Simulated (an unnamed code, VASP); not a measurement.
**Two plane-wave programs on AlGaN2**

The input INCAR:

```
PREC = Accurate
ENCUT = 600
EDIFF = 1E-6
ISMEAR = 0
SIGMA = 0.05
LREAL = False
LASPH = True
NELM = 120
ALGO = Normal
ISIF = 2
LWAVE = False
LCHARG = True
GGA = CA
LELF = True
LVHAR = True
NBANDS = 36
GGA_COMPAT = False
```

File KPOINTS:

```
regular mesh
0
Gamma
  7 7 3
```

File POSCAR:

```
AlGaN2
1.0
   -3.1408770487      0.0000000000      0.0000000000
    0.0000000000     -3.1408770487      0.0000000000
   -1.0468543203      1.0468543203      8.8476758800
Al Ga N
2 2 4
Direct
    0.2282105150      0.7717894850      0.8154500000
    0.3948605150      0.6051394850      0.3154500000
   -0.1884644850      0.1884644850      0.5654500000
   -0.0218144850      0.0218144850      0.0654500000
    0.1885036844      0.3114963156      0.9345824050
    0.3551536844      0.1448463156      0.4345824050
   -0.2320826544      0.7320826544      0.6963175950
   -0.0654326544      0.5654326544      0.1963175950
```

Input for the unnamed code:

```yaml
crystal:
  lattice:
    - [-3.1408770487, 0.0, 0.0]
    - [0.0, -3.1408770487, 0.0]
    - [-1.0468543203, 1.0468543203, 8.84767588]
  atoms:
    - { symbol: Al, position: [0.228210515, 0.771789485, 0.81545] }
    - { symbol: Al, position: [0.394860515, 0.605139485, 0.31545] }
    - { symbol: Ga, position: [-0.188464485, 0.188464485, 0.56545] }
    - { symbol: Ga, position: [-0.021814485, 0.021814485, 0.06545] }
    - { symbol: "N", position: [0.1885036844, 0.3114963156, 0.934582405] }
    - { symbol: "N", position: [0.3551536844, 0.1448463156, 0.434582405] }
    - { symbol: "N", position: [-0.2320826544, 0.7320826544, 0.696317595] }
    - { symbol: "N", position: [-0.0654326544, 0.5654326544, 0.196317595] }
basis:
  ecutwfc: 420
kpoints:
  mp_grid: { grid: [7, 7, 3] }
hamiltonian:
  xc: lda
scf:
  occupations: { method: gaussian, width: 0.05 }
output:
  forces: true
  stress: true
  eigenvalues: true
```

Alike in both runs: task single point; functional LDA; k mesh 7 × 7 × 3; occupations gaussian, width 0.05 eV; no spin polarisation.

```csv
,VASP,unnamed code
version,VASP 6.6.1,unnamed code
potentials or method,"VASP PAW LDA potentials, release 64 (Al, Ga_d, N)","scalar-relativistic, plane waves, PAW"
plane-wave cutoff (eV),600,420
valence electrons in the cell,52,52
```

```tsv
	VASP	unnamed code	unnamed code less VASP
gap on the k mesh at the Fermi level (eV)	0.84	0.86	+0.016
least direct gap on the mesh (eV)	1.49	1.50	+0.018
pressure (GPa)	5.7	5.0	-0.75
traceless stress, the component that is largest in VASP (GPa)	18.69	18.56	-0.133
rms of the force components (eV/Å)	2.126	2.096	-0.0304
```

LDA's correlation is that of Perdew and Zunger in VASP and of Perdew and Wang (1992) in the unnamed code. Atom by atom the forces differ by 0.039 eV/Å (rms over components).

Time and hardware:

- unnamed code: 5.6 s of wall time on 2 threads of an Intel Xeon 6975P-C (Granite Rapids), started by `dft run input.yaml --threads 2 --pin off --max-ram 5120MiB --backend cpu --events-out ev --progress --plain --runs-dir out`.

Each run was timed once on a shared host, so it is rough. A time includes anything else that the run computed. The unnamed code was a development build. These times show the scale of the cost.
